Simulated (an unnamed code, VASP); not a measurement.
# One calculation of YSiF3, two programs

```xyz
10
Lattice="5.5475 0.0000 0.0000 0.0000 5.5475 0.0000 0.0000 0.0000 3.9227" Properties=species:S:1:pos:R:3 pbc="T T T"
Y     0.0000    2.7738    1.9613
Y     2.7738    0.0000    1.9613
Si    2.7738    2.7738    0.0000
Si    0.0000    0.0000    0.0000
F     4.2844    1.5107    0.0000
F     4.0369    4.2844    0.0000
F     2.7738    2.7738    1.9613
F     1.2631    4.0369    0.0000
F     1.5107    1.2631    0.0000
F     0.0000    0.0000    1.9613
```

Alike in both runs: task relaxation of cell and atoms; functional PBE; k mesh 4 × 4 × 4; occupations gaussian, width 0.1 eV; no spin polarisation.

```csv
,VASP,unnamed code
version,VASP 6.6.1,unnamed code
potentials or method,"VASP PAW PBE potentials, release 64 (Y_sv, Si, F), cutoff 600 eV","scalar-relativistic, plane waves, PAW"
valence electrons in the cell,72,72
```

The unnamed code gave:

| Item | Value |
| --- | --- |
| gap on the k mesh at the Fermi level, each at its own relaxed structure (eV) | none |
| relaxed volume (Å³/atom) | 23.22 |
| relaxed length of the cell vector where the two differ most in proportion (Å) | 7.900 |

Question: Which values does VASP return?

Answer: gap on the k mesh at the Fermi level, each at its own relaxed structure (eV): none; relaxed volume (Å³/atom): 17.97; relaxed length of the cell vector where the two differ most in proportion (Å): 6.820.

A gap of «none» marks a metal or a gap that the smearing closes. One of these differences is far larger than is usual between the two programs; its cause wasn't traced.

The k mesh is coarse, so the values compare programs but aren't converged. Noted on VASP's run: the volume moved by over 15 %.

Cost of the runs:

- unnamed code: 221 s of wall time on 1 thread of an Intel Xeon Platinum 8488C (Sapphire Rapids), started by `dft run input.yaml --threads 1 --pin off --max-ram 2560MiB --backend cpu --events-out ev --progress --plain --runs-dir out`.

Each run was timed once on a host shared with other jobs, which can slow it. The unnamed code's time covers its whole relaxation, of 27 steps. The unnamed code was a development build. These times show the scale of the cost.
